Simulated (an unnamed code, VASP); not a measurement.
## One calculation of Y, two programs

Contents of INCAR:

```
SYSTEM = Y
PREC = Accurate
ENCUT = 600
EDIFF = 1E-7
ISMEAR = 0
SIGMA = 0.1
LREAL = .False.
LASPH = .True.
NELM = 100
ALGO = Fast
ISIF = 3
LWAVE = .False.
LCHARG = .False.
GGA = PS
IBRION = 2
NSW = 100
EDIFFG = -0.01
```

The input KPOINTS:

```
Automatic mesh
0
Gamma
  6 6 6
  0 0 0
```

File POSCAR:

```
Y
1.0
    6.3461208899      0.0000000000      0.0000000000
    0.0000000000      6.3461208899      0.0000000000
    0.0000000000      0.0000000000      6.3461208899
Y
8
Direct
    0.5000000000      0.5000000000      0.5000000000
    0.0000000000      0.0000000000      0.0000000000
    0.2500000000      0.0000000000      0.5000000000
    0.5000000000      0.2500000000      0.0000000000
    0.5000000000      0.7500000000      0.0000000000
    0.7500000000      0.0000000000      0.5000000000
    0.0000000000      0.5000000000      0.7500000000
    0.0000000000      0.5000000000      0.2500000000
```

Input for the unnamed code:

```yaml
crystal:
  lattice:
    - [6.3461208899, 0.0, 0.0]
    - [0.0, 6.3461208899, 0.0]
    - [0.0, 0.0, 6.3461208899]
  atoms:
    - { symbol: "Y", position: [0.5, 0.5, 0.5] }
    - { symbol: "Y", position: [0.0, 0.0, 0.0] }
    - { symbol: "Y", position: [0.25, 0.0, 0.5] }
    - { symbol: "Y", position: [0.5, 0.25, 0.0] }
    - { symbol: "Y", position: [0.5, 0.75, 0.0] }
    - { symbol: "Y", position: [0.75, 0.0, 0.5] }
    - { symbol: "Y", position: [0.0, 0.5, 0.75] }
    - { symbol: "Y", position: [0.0, 0.5, 0.25] }
basis:
  ecutwfc: 420
kpoints:
  mp_grid: { grid: [6, 6, 6] }
hamiltonian:
  xc: pbesol
scf:
  occupations: { method: gaussian, width: 0.1 }
output:
  forces: true
  stress: true
  eigenvalues: true
relax:
  adjacent_minimum: "off"
  f_tol: 0.01
  max_steps: 80
  cell: { stress_tol: 0.05 }
```

Alike in both runs: task relaxation of cell and atoms; functional PBEsol; k mesh 6 × 6 × 6; occupations gaussian, width 0.1 eV; no spin polarisation.

|  | VASP | unnamed code |
| --- | --- | --- |
| version | VASP 6.6.1 | unnamed code |
| potentials or method | VASP PAW PBE potentials, release 64 (Y_sv) | scalar-relativistic, plane waves, PAW |
| plane-wave cutoff (eV) | 600 | 420 |
| valence electrons in the cell | 88 | 88 |

```tsv
	VASP	unnamed code	unnamed code less VASP
gap on the k mesh at the Fermi level, each at its own relaxed structure (eV)	none	none	-
relaxed volume (Å³/atom)	31.80	31.95	+0.143
relaxed length of the cell vector where the two differ most in proportion (Å)	6.337	6.346	+0.0095
```

VASP's potentials were made for PBE, not for PBEsol. A gap of «none» marks a metal or a gap that the smearing closes.
